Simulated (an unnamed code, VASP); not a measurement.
## AlNi: VASP beside the unnamed code

```
Ni Al
1.0
     2.86217    0.00000    0.00000
     0.00000    2.86217    0.00000
     0.00000    0.00000   25.01758
Ni Al
4 4
Direct
  0.50000 0.50000 0.29979
  0.50000 0.50000 0.41420
  0.50000 0.50000 0.52860
  0.50000 0.50000 0.64301
  0.00000 0.00000 0.35699
  0.00000 0.00000 0.47140
  0.00000 0.00000 0.58580
  0.00000 0.00000 0.70021
```

Alike in both runs: task single point; functional PBEsol; k mesh 12 × 12 × 1; occupations gaussian, width 0.1 eV; no spin polarisation.

|  | VASP | unnamed code |
| --- | --- | --- |
| version | VASP 6.6.1 | unnamed code |
| potentials or method | VASP PAW PBE potentials, release 64 (Ni, Al) | scalar-relativistic, plane waves, PAW |
| plane-wave cutoff (eV) | 520 | 420 |
| valence electrons in the cell | 52 | 84 |

```tsv
	VASP	unnamed code	unnamed code less VASP
gap on the k mesh at the Fermi level (eV)	none	none	-
rms of the force components (eV/Å)	0.280	0.285	+0.0052
```

VASP's potentials were made for PBE, not for PBEsol. A gap of «none» marks a metal or a gap that the smearing closes. VASP's potentials hold 52 valence electrons a cell and the unnamed code's 84, so a difference there can come from the potentials and not from the codes. The unnamed code's warnings: xc potential rough in thin density.

How long it took:

- unnamed code: 40 s of wall time on 1 thread of an Arm Neoverse V2, started by `dft run input.yaml --threads 1 --pin off --max-ram 2560MiB --backend cpu --events-out ev --progress --plain --runs-dir out`.

Each time is that of a single run on a shared host, so it is rough. A time includes anything else that the run computed. The unnamed code was a development build. These times show the scale of the cost.
